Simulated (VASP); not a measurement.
Wanted: the native input for a VASP 6.6.1 run.

```
Task                   : single point
Functional             : PBE
Potentials or basis    : VASP PAW PBE potentials, release 64 (Si)
Cutoff                 : 400 eV
k mesh                 : 2 × 2 × 2
Occupations            : fermi-dirac, width 0.02 eV
Spin                   : no spin polarisation
Dipole correction      : no
Further INCAR settings : ALGO = Normal; EDIFF = 1e-06; NBANDS = 48
```

The structure of Si (a cell with a defect) lies in POSCAR:

```
Si
1.0
    0.0000000000      5.4300000000      5.4300000000
    5.4300000000      0.0000000000      5.4300000000
    5.4300000000      5.4300000000      0.0000000000
Si
17
Direct
    0.0090331492      0.0415193370      0.0469705341
    0.1928084715      0.1258655617      0.1522928177
    0.0161141805      0.0029650092      0.5365930018
    0.1807826888      0.0994567219      0.6681860037
    0.0356261510      0.5102670350     -0.0285727440
    0.1228729282      0.6879742173      0.0778821363
    0.0754972376      0.4625506446      0.5166206262
    0.1958655617      0.6584806630      0.5739871087
    0.5736832413     -0.0169060773      0.0253038674
    0.6203499079      0.1572191529      0.1465009208
    0.5678084715     -0.0099447514      0.5219337017
    0.6548987109      0.1305709024      0.6743830571
    0.4975874770      0.5220810313      0.0134069982
    0.6490239411      0.5970718232      0.1625414365
    0.5616390424      0.5183057090      0.5220073665
    0.7084438306      0.6455156538      0.6591804788
    0.9450644567      0.4009392265      0.3589686924
```

The input as run:

INCAR

```
SYSTEM = Si
PREC = Accurate ; ENCUT = 400
EDIFF = 1E-6 ; ISMEAR = -1
SIGMA = 0.02 ; LREAL = .FALSE.
LASPH = .TRUE. ; NELM = 120
ALGO = Normal ; ISIF = 2
LWAVE = .FALSE. ; LCHARG = .TRUE.
GGA = PE ; LELF = .TRUE.
LVHAR = .TRUE. ; NBANDS = 48
GGA_COMPAT = .FALSE.
```

KPOINTS

```
Automatic mesh
0
G
  2 2 2
  0 0 0
```

Potentials or basis: VASP PAW PBE potentials, release 64 (Si).

The run is started by

```console
$ cat potpaw_PBE.64/Si/POTCAR > POTCAR
$ mpirun -np 1 vasp_std > vasp.out
```

Results of the run:

```
Pressure               : 4.0 GPa
Largest force          : 2.526 eV/Å
Band gap on the k mesh : zero (bands 34 and 35 overlap by 0.31 eV)
```

Caveat: the k points lie up to 0.50 Å⁻¹ apart.

It took 94 s on 1 thread of Intel Xeon 8481C, on a shared host, peak memory 0.34 GiB.
